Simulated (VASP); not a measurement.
Here is a VASP 6.6.1 calculation.

Contents of INCAR:

```
SYSTEM = Mn
PREC = Accurate
ENCUT = 520
EDIFF = 1E-6
ISMEAR = -1
SIGMA = 0.1
LREAL = .FALSE.
LASPH = .TRUE.
NELM = 60
ALGO = Normal
ISIF = 2
LWAVE = .FALSE.
LCHARG = .FALSE.
GGA = PE
NBANDS = 20
```

File KPOINTS:

```
regular mesh
0
G
  18 18 18
  0 0 0
```

The input POSCAR:

```
Mn
1.0
    0.0000000000      2.4082825020      2.4082825020
    2.4082825020      0.0000000000      2.4082825020
    2.4082825020      2.4082825020      0.0000000000
Mn
2
Direct
    0.1250000000      0.1250000000      0.1250000000
    0.8750000000      0.8750000000      0.8750000000
```

Potentials or basis: VASP PAW PBE potentials, release 64 (Mn_pv).

Command:

```console
$ cat potpaw_PBE.64/Mn_pv/POTCAR > POTCAR
$ mpirun -np 1 vasp_std > vasp.out
```

Predict the band gap on the k mesh.

zero (bands 13 and 14 overlap by 0.72 eV).

Predict the pressure.

15.3 GPa.

Caveat: atoms lie so close that the PAW spheres overlap strongly, which falsifies energies and pressures; the cell stands under pressure; the run has no spin polarisation. Spin polarisation is off, so any magnetic state and its effect on volume and gap are missing.

Timing: the PBE single point behind this (2 atoms in its input) took 60 s (wall time) on one MPI rank of Intel Xeon Platinum 8488C (Sapphire Rapids). The host was shared with other jobs, which can slow a run.
